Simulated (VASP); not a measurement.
**GaSeF: relaxation of cell and atoms with PBE**

GaSeF:

```xyz
3
Lattice="3.7673 0.0000 0.0000 -1.8837 3.2626 0.0000 0.0000 0.0000 3.8456" Properties=species:S:1:pos:R:3 pbc="T T T"
Ga    0.0000    2.1751    0.0000
Se    1.8837    1.0875    1.9228
F     0.0000    0.0000    0.0000
```

The cell was generated, and may not be a known phase.

| Item | Value |
| --- | --- |
| Program | VASP 6.6.1 |
| Task | relaxation of cell and atoms |
| Functional | PBE |
| Potentials or basis | VASP PAW PBE potentials, release 64 (Ga_d, Se, F) |
| Cutoff | 600 eV |
| k mesh | 4 × 4 × 4 |
| Occupations | gaussian, width 0.15 eV |
| Spin | no spin polarisation |
| Dipole correction | no |
| Further INCAR settings | ALGO = Normal; EDIFF = 1e-07; IBRION = 2; EDIFFG = -0.08; NSW = 36; ISIF = 3 |

The relaxed volume is 16.51 Å³/atom. The relaxed cell is a = 3.841 Å, b = 3.841 Å, c = 3.877 Å, α = 90.00°, β = 90.00°, γ = 120.00°, the space group after relaxing (to 0.1 Å) is P-6m2 (No. 187) and the energy gained by relaxing is 7.3 meV/atom. The ionic steps are 2. The pressure after relaxing is -0.4 GPa and the band gap on the k mesh is zero (bands 13 and 14 overlap by 0.75 eV).

Stress tensor (GPa, compression positive):
```
-0.30  0.00  0.00
 0.00 -0.30  0.00
 0.00  0.00 -0.62
```

Step by step:
```tsv
step	energy change (eV)	largest force (eV/Å)	pressure (GPa)	volume (Å³)
1	0.0000	0.0000	3.31	47.27
2	-0.0219	0.0000	-0.40	49.52
```

Final structure:
```cif
data_structure
_symmetry_space_group_name_H-M 'P 1'
_symmetry_Int_Tables_number 1
_cell_length_a 3.8405
_cell_length_b 3.8405
_cell_length_c 3.8772
_cell_angle_alpha 90.000
_cell_angle_beta 90.000
_cell_angle_gamma 120.000
_cell_volume 49.52
loop_
_atom_site_label
_atom_site_type_symbol
_atom_site_fract_x
_atom_site_fract_y
_atom_site_fract_z
_atom_site_occupancy
Ga1 Ga 0.33333 0.66667 0.00000 1
Se1 Se 0.66667 0.33333 0.50000 1
F1 F 0.00000 0.00000 0.00000 1
```

Levels at points of the mesh, in eV from the Fermi level:
```csv
k point,band 10,band 11,band 12,band 13,band 14,band 15,band 16,band 17
"(0.00, 0.00, 0.00)",-4.71,-2.07,-0.31,-0.20,-0.20,5.86,6.76,6.76
"(0.50, 0.00, 0.00)",-4.02,-3.17,-0.37,-0.20,1.69,4.85,5.07,7.70
"(0.00, 0.00, 0.50)",-4.73,-3.82,0.36,0.36,3.02,3.76,5.60,5.60
"(0.50, 0.00, 0.50)",-5.12,-2.09,-1.95,-0.46,-0.39,5.06,6.46,7.95
```

Wall time 38 s on 1 thread of Intel Xeon 8481C, with other jobs on the host, peak memory 0.18 GiB.

Caveat: the k points lie up to 0.47 Å⁻¹ apart in the final cell, too coarse for converged energies and pressures of a metal.
